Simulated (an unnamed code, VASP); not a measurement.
# Two plane-wave programs on ZnGe2N4

INCAR

```
  ALGO = Normal
  EDIFF = 1E-6
  ENCUT = 520
  GGA = PE
  ISIF = 2
  ISMEAR = 0
  LASPH = True
  LCHARG = True
  LELF = True
  LREAL = False
  LVHAR = True
  LWAVE = False
  NBANDS = 39
  NELM = 100
  PREC = Accurate
  SIGMA = 0.2
```

Contents of KPOINTS:

```
k-points
0
Gamma
  6 6 6
```

Contents of POSCAR:

```
ZnGe2N4
1.0
   -3.5297529995      0.0000000000      0.0000000000
    0.0000000000      0.0000000000     -5.0491992105
    1.7648764998     -4.5520086574      2.5245996052
Zn Ge N
1 2 4
Direct
    1.0000000000      0.9894688082      1.0000000000
    0.8212746933      0.3423852515      0.6425493866
    0.1787253067      0.6998358649      0.3574506134
    0.8001202252      0.9395705118      0.6002404505
    0.3162187974      0.6107047487      0.0000000000
    0.6837812026      0.6107047487      1.0000000000
    0.1998797748      0.3393300613      0.3997595495
```

Input for the unnamed code:

```yaml
crystal:
  lattice:
    - [-3.5297529995, 0.0, 0.0]
    - [0.0, 0.0, -5.0491992105]
    - [1.7648764998, -4.5520086574, 2.5245996052]
  atoms:
    - { symbol: Zn, position: [1.0, 0.9894688082, 1.0] }
    - { symbol: Ge, position: [0.8212746933, 0.3423852515, 0.6425493866] }
    - { symbol: Ge, position: [0.1787253067, 0.6998358649, 0.3574506134] }
    - { symbol: "N", position: [0.8001202252, 0.9395705118, 0.6002404505] }
    - { symbol: "N", position: [0.3162187974, 0.6107047487, 0.0] }
    - { symbol: "N", position: [0.6837812026, 0.6107047487, 1.0] }
    - { symbol: "N", position: [0.1998797748, 0.3393300613, 0.3997595495] }
basis:
  ecutwfc: 420
kpoints:
  mp_grid: { grid: [6, 6, 6] }
hamiltonian:
  xc: pbe
scf:
  occupations: { method: gaussian, width: 0.2 }
  lower_state_search: "off"
output:
  forces: true
  stress: true
  eigenvalues: true
```

Alike in both runs: task single point; functional PBE; k mesh 6 × 6 × 6; occupations gaussian, width 0.2 eV; no spin polarisation.

```csv
,VASP,unnamed code
version,VASP 6.6.1,unnamed code
potentials or method,"VASP PAW PBE potentials, release 64 (Zn, Ge_d, N)","scalar-relativistic, plane waves, PAW"
plane-wave cutoff (eV),520,420
valence electrons in the cell,60,60
```

```tsv
	VASP	unnamed code	unnamed code less VASP
gap on the k mesh at the Fermi level (eV)	none	none	-
pressure (GPa)	-0.1	-0.3	-0.19
traceless stress, the component that is largest in VASP (GPa)	0.62	0.49	-0.126
rms of the force components (eV/Å)	0.101	0.070	-0.0301
```

Atom by atom the forces differ by 0.035 eV/Å (rms over components). A gap of «none» marks a metal or a gap that the smearing closes. With one functional, cell and mesh, what is left measures potentials, basis and numerics.

Time and hardware:

- unnamed code: 6 s of wall time on 1 thread of an Intel Xeon 6975P-C (Granite Rapids), started by `dft run input.yaml --threads 1 --pin off --max-ram 2560MiB --backend cpu --events-out ev --progress --plain --runs-dir out`.

Each run was timed once on a shared host, so it is rough. A run may also have computed things that aren't shown. The unnamed code was a development build.
